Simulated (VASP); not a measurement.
A run of VASP 6.6.1 is set up as follows.

The input INCAR:

```
PREC = Accurate
ENCUT = 600
EDIFF = 1E-6
ISMEAR = 0
SIGMA = 0.15
LREAL = False
LASPH = True
NELM = 120
ALGO = Normal
ISIF = 2
LWAVE = False
LCHARG = True
GGA = PE
LELF = True
LVHAR = True
NBANDS = 26
GGA_COMPAT = False
```

KPOINTS

```
Automatic mesh
0
Gamma
  5 5 3
```

The input POSCAR:

```
Nb2SiO
1.0
    2.8200110542      0.0000000000      0.0000000000
    0.0000000000      2.8200110542      0.0000000000
    0.0000000000      0.0000000000      6.6221104731
Nb Si O
2 1 1
Direct
    0.0000000000      0.0000000000      0.7797674688
    0.0000000000      0.0000000000      0.2202325312
    0.5000000000      0.5000000000      0.5000000000
    0.5000000000      0.5000000000      0.0000000000
```

Potentials or basis: VASP PAW PBE potentials, release 64 (Nb_sv, Si, O).

Launch:

```console
$ cat potpaw_PBE.64/Nb_sv/POTCAR potpaw_PBE.64/Si/POTCAR potpaw_PBE.64/O/POTCAR > POTCAR
$ mpirun -np 1 vasp_std > vasp.out
```

(1) What does it give for the band gap on the k mesh?

(2) Estimate the largest force.

(3) Predict the pressure.

Results:

(1) zero (bands 18 and 19 overlap by 1.23 eV).

(2) 0.017 eV/Å.

(3) -0.3 GPa.

Caveat: the k points lie up to 0.45 Å⁻¹ apart, too coarse for converged energies and pressures of a metal.

The PBE single point behind this (4 atoms in its input) needed 28 s of wall time on one MPI rank of Intel Xeon 8481C. The host was shared with other jobs, which can slow a run.
